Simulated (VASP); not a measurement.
# SnTe (Fm-3m) in VASP: further runs

Runs on SnTe. Level: PBEsol. Tasks: single point.

Program: VASP 6.6.1. These are calculated values, not measurements. Logs are shortened: lines on timing, memory, paths and dates and some standing lists are left out, and cuts for length are marked.

### 1 The cell of the first run

It takes space group Fm-3m (No. 225, cubic). The conventional cell has a = 6.364 Å, b = 6.364 Å, c = 6.364 Å, α = 90.00°, β = 90.00°, γ = 90.00°. Te (site symmetry m-3m) has 6 Sn at 3.18 Å within 4.2 Å. Sn (site symmetry m-3m) has 6 Te at 3.18 Å within 4.2 Å.

### 2 Single point, PBEsol

File INCAR:

```
ALGO = Normal
EDIFF = 1E-6
ENCUT = 500
GGA = PS
GGA_COMPAT = F
ISIF = 2
ISMEAR = -1
LASPH = T
LCHARG = F
LREAL = F
LWAVE = F
NBANDS = 17
NELM = 120
PREC = Accurate
SIGMA = 0.05
```

File KPOINTS:

```
k-points
0
Gamma
  11 11 11
```

File POSCAR:

```
SnTe
1.0
    0.0000000000      3.1820485636      3.1820485636
    3.1820485636      0.0000000000      3.1820485636
    3.1820485636      3.1820485636      0.0000000000
Te Sn
1 1
Direct
    0.5000000000      0.5000000000      0.5000000000
    0.0000000000      0.0000000000      0.0000000000
```

Potentials or basis: VASP PAW PBE potentials, release 64 (Te, Sn_d).

Run with:

```
$ cat potpaw_PBE.64/Te/POTCAR potpaw_PBE.64/Sn_d/POTCAR > POTCAR
$ mpirun -np 1 vasp_std > vasp.out
```

OUTCAR:

```text
EDIFF = 1E-6
   ENCUT = 500
   GGA = PS
   ISIF = 2
   ISMEAR = -1
   LASPH = T
   LREAL = F
   NELM = 120
   PREC = Accurate

 ion  position               nearest neighbor table
   1  0.500  0.500  0.500-   2 3.18   2 3.18   2 3.18   2 3.18   2 3.18   2 3.18
   2  0.000  0.000  0.000-   1 3.18   1 3.18   1 3.18   1 3.18   1 3.18   1 3.18

  LATTYP: Found a face centered cubic cell.
 ALAT       =     6.3640971272

  Lattice vectors:

 A1 = (   0.0000000000,   3.1820485636,   3.1820485636)
 A2 = (   3.1820485636,   0.0000000000,   3.1820485636)
 A3 = (   3.1820485636,   3.1820485636,   0.0000000000)

Analysis of symmetry for initial positions (statically):
=====================================================================
 Subroutine PRICEL returns:
 Original cell was already a primitive cell.

 Routine SETGRP: Setting up the symmetry group for a
 face centered cubic supercell.

 Subroutine GETGRP returns: Found 48 space group operations
 (whereof 48 operations were pure point group operations)
 out of a pool of 48 trial point group operations.

The static configuration has the point symmetry O_h .

Analysis of symmetry for dynamics (positions and initial velocities):
=====================================================================
 Subroutine PRICEL returns:
 Original cell was already a primitive cell.

 Routine SETGRP: Setting up the symmetry group for a
 face centered cubic supercell.

 Subroutine GETGRP returns: Found 48 space group operations
 (whereof 48 operations were pure point group operations)
 out of a pool of 48 trial point group operations.

The dynamic configuration has the point symmetry O_h .

 Subroutine INISYM returns: Found 48 space group operations
 (whereof 48 operations are pure point group operations),
 and found     1 'primitive' translations

----------------------------------------------------------------------------------------

                                     Primitive cell

  volume of cell :      64.4392

  direct lattice vectors                    reciprocal lattice vectors
     0.000000000  3.182048564  3.182048564    -0.157131480  0.157131480  0.157131480
     3.182048564  0.000000000  3.182048564     0.157131480 -0.157131480  0.157131480
     3.182048564  3.182048564  0.000000000     0.157131480  0.157131480 -0.157131480

  length of vectors
     4.500096235  4.500096235  4.500096235     0.272159707  0.272159707  0.272159707

  position of ions in fractional coordinates (direct lattice)
     0.500000000  0.500000000  0.500000000
     0.000000000  0.000000000  0.000000000

  ion indices of the primitive-cell ions
   primitive index   ion index
                 1           1
                 2           2

----------------------------------------------------------------------------------------

 KPOINTS: k-points

Automatic generation of k-mesh.
 Grid dimensions read from file:
 generate k-points for:   11   11   11

 Generating k-lattice:

  Cartesian coordinates                     Fractional coordinates (reciprocal lattice)
    -0.014284680  0.014284680  0.014284680     0.090909091  0.000000000  0.000000000
     0.014284680 -0.014284680  0.014284680     0.000000000  0.090909091  0.000000000
     0.014284680  0.014284680 -0.014284680     0.000000000  0.000000000  0.090909091

  Length of vectors
     0.024741792  0.024741792  0.024741792

  Shift w.r.t. Gamma in fractional coordinates (k-lattice)
     0.000000000  0.000000000  0.000000000

 Subroutine IBZKPT returns following result:
 ===========================================

 Found     56 irreducible k-points:

 Following reciprocal coordinates:
            Coordinates               Weight
  0.000000  0.000000  0.000000      1.000000
  0.090909  0.000000  0.000000      8.000000
  0.181818  0.000000  0.000000      8.000000
  0.272727  0.000000  0.000000      8.000000
  0.363636  0.000000  0.000000      8.000000
  0.454545  0.000000  0.000000      8.000000
[... 16 lines left out ...]
 -0.272727  0.181818  0.000000     24.000000
 -0.181818  0.181818  0.000000     12.000000
 [... further k-points ...]
   k-points           NKPTS =     56   k-points in BZ     NKDIM =     56   number of bands    NBANDS=     17
   number of dos      NEDOS =    301   number of ions     NIONS =      2
   total plane-waves  NPLWV =  46656
   dimension x,y,z NGX =    36 NGY =   36 NGZ =   36
   dimension x,y,z NGXF=    72 NGYF=   72 NGZF=   72
   ions per type =               1   1
   NGX,Y,Z   is equivalent  to a cutoff of  13.30, 13.30, 13.30 a.u.
   NGXF,Y,Z  is equivalent  to a cutoff of  26.60, 26.60, 26.60 a.u.
 SYSTEM =  unknown system
   PREC   = accura    normal or accurate (medium, high low for compatibility)
   ISTART =      0    job   : 0-new  1-cont  2-samecut
   ICHARG =      2    charge: 1-file 2-atom 10-const
   ISPIN  =      1    spin polarized calculation?
   LNONCOLLINEAR =      F non collinear calculations
   LSORBIT =      F    spin-orbit coupling
   LASPH  =      T    aspherical Exc in radial PAW
   ENCUT  =  500.0 eV  36.75 Ry    6.06 a.u.   8.20  8.20  8.20*2*pi/ulx,y,z
   NELM   =    120;   NELMIN=  2; NELMDL= -5     # of ELM steps
   EDIFF  = 0.1E-05   stopping-criterion for ELM
   LREAL  =      F    real-space projection
   EDIFFG = 0.1E-04   stopping-criterion for IOM
   NSW    =      0    number of steps for IOM
   IBRION =     -1    ionic relax: 0-MD 1-quasi-New 2-CG
   NFREE  =      0    steps in history (QN), initial steepest desc. (CG)
   ISIF   =      2    stress and relaxation
   ISYM   =      2    0-nonsym 1-usesym 2-fastsym
   POTIM  = 0.5000    time-step for ionic-motion
   TEBEG  =    0.0;   TEEND  =   0.0 temperature during run
   PSTRESS=    0.0 pullay stress
   NELECT =      20.0000    total number of electrons
   NUPDOWN=      -1.0000    fix difference up-down
   EMIN   =  10.00;   EMAX   =-10.00  energy-range for DOS
   EFERMI =   0.00;   METHOD = LEGACY
   ISMEAR =    -1;   SIGMA  =   0.05  broadening in eV -4-tet -1-fermi 0-gaus
   EFERMI_NEDOS =   21; number of points for ismear=-14 and -15
   IALGO  =     38    algorithm
   IMIX   =      4    mixing-type and parameters
     AMIX     =   0.40;   BMIX     =  1.00
     AMIX_MAG =   1.60;   BMIX_MAG =  1.00
  volume/ion in A,a.u.               =      32.22       217.43
  Fermi-wavevector in a.u.,A,eV,Ry     =   1.108412  2.094596 16.715818  1.228578
  Thomas-Fermi vector in A             =   2.244939
   LORBIT       =      0    0 simple, 1 ext, 2 COOP (PROOUT), +10 PAW based schemes
   GGA     = PS    functional components
   LHFCALC =     F    Hartree Fock is set to
   AEXX    =    0.0000 exact exchange contribution
   IVDW    =     0    specifies the selected vdW correction
   LEPSILON=     F    determine dielectric tensor
   LRPA    =     F    only Hartree local field effects (RPA)
 non-spin polarized calculation
  energy-cutoff  :      500.00
  volume of cell :       64.44
 maximum number of plane-waves:      1649
 NGX is ok and might be reduce to    36

 number of electron      20.0000002 magnetization

 Free energy of the ion-electron system (eV)
  ---------------------------------------------------
  ext. energy  EPLUGINS =         0.00000000
  ---------------------------------------------------
  free energy    TOTEN  =        -8.32870987 eV

  energy without entropy =       -8.32854749  energy(sigma->0) =       -8.32862868

 E-fermi :   6.4348     XC(G=0):  -9.5221

 val. band max:        6.2399884789   @ k =   0.4545   0.0000   0.0000
 cond. band min:       6.6560734837   @ k =   0.4545   0.0000   0.0000
 fundamental gap:      0.4160850048
 Fermi energy:         6.4348072824

 k-point     1 :       0.0000    0.0000    0.0000
  band No.  band energies     occupation
      1     -15.3304      2.00000
      2     -15.3304      2.00000
      3     -15.3252      2.00000
      4     -15.3252      2.00000
      5     -15.3252      2.00000
      6      -6.1640      2.00000
[... 9 lines left out ...]
     16      11.2071      0.00000
     17      13.2022      0.00000

 k-point     2 :       0.0909    0.0000    0.0000
  band No.  band energies     occupation
      1     -15.3307      2.00000
      2     -15.3307      2.00000
      3     -15.3251      2.00000
      4     -15.3248      2.00000
      5     -15.3248      2.00000
      6      -6.0969      2.00000
[... 9 lines left out ...]
     16      11.3771      0.00000
     17      13.8067      0.00000

 k-point     3 :       0.1818    0.0000    0.0000
  band No.  band energies     occupation
      1     -15.3315      2.00000
      2     -15.3315      2.00000
      3     -15.3248      2.00000
      4     -15.3236      2.00000
      5     -15.3236      2.00000
      6      -5.9019      2.00000
[... 9 lines left out ...]
     16      11.8535      0.00000
     17      15.0155      0.00000

 k-point     4 :       0.2727    0.0000    0.0000
  band No.  band energies     occupation
      1     -15.3328      2.00000
      2     -15.3328      2.00000
      3     -15.3244      2.00000
      4     -15.3218      2.00000
      5     -15.3218      2.00000
      6      -5.6023      2.00000
[... 9 lines left out ...]
     16      12.6070      0.00000
     17      16.5425      0.00000

 k-point     5 :       0.3636    0.0000    0.0000
  band No.  band energies     occupation
      1     -15.3341      2.00000
      2     -15.3341      2.00000
      3     -15.3240      2.00000
      4     -15.3201      2.00000
      5     -15.3201      2.00000
      6      -5.2558      2.00000
[... 9 lines left out ...]
     16      13.6084      0.00000
     17      16.6302      0.00000

 k-point     6 :       0.4545    0.0000    0.0000
  band No.  band energies     occupation
      1     -15.3348      2.00000
      2     -15.3348      2.00000
      3     -15.3238      2.00000
      4     -15.3190      2.00000
      5     -15.3190      2.00000
      6      -4.9924      2.00000
[... 9 lines left out ...]
     16      14.8016      0.00000
     17      15.4273      0.00000

 k-point     7 :       0.0909    0.0909    0.0000
  band No.  band energies     occupation
      1     -15.3314      2.00000
      2     -15.3301      2.00000
      3     -15.3255      2.00000
      4     -15.3245      2.00000
      5     -15.3245      2.00000
      6      -6.0747      2.00000
[... 9 lines left out ...]
     16      11.6706      0.00000
     17      13.3744      0.00000

 k-point     8 :       0.1818    0.0909    0.0000
  band No.  band energies     occupation
      1     -15.3326      2.00000
      2     -15.3301      2.00000
      3     -15.3255      2.00000
      4     -15.3235      2.00000
      5     -15.3233      2.00000
      6      -5.9227      2.00000
[... 9 lines left out ...]
     16      12.2112      0.00000
     17      13.9976      0.00000
[... 203 lines left out ...]
      1     -15.3373      2.00000
      2     -15.3301      2.00000
      3     -15.3256      2.00000
      4     -15.3202      2.00000
      5     -15.3193      2.00000
      6      -5.2992      2.00000
[... 9 lines left out ...]
     16      14.5246      0.00000
     17      15.7503      0.00000

 k-point    20 :       0.4545    0.1818    0.0000
  band No.  band energies     occupation
      1     -15.3378      2.00000
      2     -15.3315      2.00000
      3     -15.3244      2.00000
      4     -15.3197      2.00000
      5     -15.3182      2.00000
      6      -4.9975      2.00000
[... 9 lines left out ...]
     16      15.5360      0.00000
     17      15.5974      0.00000

 k-point    21 :      -0.4545    0.1818    0.0000
  band No.  band energies     occupation
      1     -15.3373      2.00000
      2     -15.3327      2.00000
      3     -15.3231      2.00000
      4     -15.3198      2.00000
      5     -15.3182      2.00000
      6      -4.8312      2.00000
[... 9 lines left out ...]
     16      14.7230      0.00000
     17      16.3955      0.00000

 k-point    22 :      -0.3636    0.1818    0.0000
  band No.  band energies     occupation
      1     -15.3360      2.00000
      2     -15.3336      2.00000
      3     -15.3226      2.00000
      4     -15.3200      2.00000
      5     -15.3192      2.00000
      6      -4.9185      2.00000
[... 9 lines left out ...]
     16      13.7194      0.00000
     17      16.5080      0.00000

 k-point    23 :      -0.2727    0.1818    0.0000
  band No.  band energies     occupation
      1     -15.3342      2.00000
      2     -15.3338      2.00000
      3     -15.3232      2.00000
      4     -15.3207      2.00000
      5     -15.3202      2.00000
      6      -5.1939      2.00000
[... 9 lines left out ...]
     16      14.9005      0.00000
     17      15.5886      0.00000

 k-point    24 :      -0.1818    0.1818    0.0000
  band No.  band energies     occupation
      1     -15.3335      2.00000
      2     -15.3325      2.00000
      3     -15.3241      2.00000
      4     -15.3222      2.00000
      5     -15.3208      2.00000
      6      -5.5058      2.00000
[... 9 lines left out ...]
     16      14.2122      0.00000
     17      14.3756      0.00000

 [... further k-points ...]

------------------------ aborting loop because EDIFF is reached ----------------------------------------

  FORCE on cell =-STRESS in cart. coord.  units (eV):
  Direction    XX          YY          ZZ          XY          YZ          ZX
  --------------------------------------------------------------------------------------
  -------------------------------------------------------------------------------------
  Total       -0.6337319     -0.6337319     -0.6337319     -0.0000000      0.0000000     -0.0000000
  in kB      -15.7567175    -15.7567175    -15.7567175     -0.0000000      0.0000000     -0.0000000
  external PRESSURE =     -15.7567175 kB  Pullay stress =       0.0000000 kB

 VOLUME and BASIS-vectors are now :
 -----------------------------------------------------------------------------
  energy-cutoff  :      500.00
  volume of cell :       64.44
      direct lattice vectors                 reciprocal lattice vectors
     0.000000000  3.182048564  3.182048564    -0.157131480  0.157131480  0.157131480
     3.182048564  0.000000000  3.182048564     0.157131480 -0.157131480  0.157131480
     3.182048564  3.182048564  0.000000000     0.157131480  0.157131480 -0.157131480

 POSITION                                       TOTAL-FORCE (eV/Angst)
 -----------------------------------------------------------------------------------
      3.18205      3.18205      3.18205         0.000000     -0.000000     -0.000000
      0.00000      0.00000      0.00000        -0.000000      0.000000      0.000000
 -----------------------------------------------------------------------------------
    total drift:                               -0.000000      0.000000      0.000000

  FREE ENERGIE OF THE ION-ELECTRON SYSTEM (eV)
  ---------------------------------------------------
  free  energy   TOTEN  =        -8.3287098657 eV

  energy  without entropy=       -8.3285474861  energy(sigma->0) =       -8.32862868
```

Run time: 38 s. Hardware: 1 thread of Intel Xeon 8481C, shared host; peak memory 0.23 GiB.

Results:

```yaml
Free_energy: -8.3287 eV
Pressure: -1.6 GPa
```

Levels at points of the mesh, in eV from the Fermi level:
| k point | band 6 | band 7 | band 8 | band 9 | band 10 | band 11 | band 12 | band 13 | band 14 | band 15 |
| --- | --- | --- | --- | --- | --- | --- | --- | --- | --- | --- |
| (0.00, 0.00, 0.00) | -12.60 | -4.82 | -2.05 | -2.05 | -2.05 | 3.27 | 3.27 | 3.27 | 4.77 | 4.77 |

Caveat: this odd mesh misses L, so gap, dielectric constants and Born charges aren't listed; the PAW data sets were made with another functional, which shifts forces and pressure a little; spin-orbit coupling is left out, which moves the levels of the heavy elements.

[end of part 1 of 2]
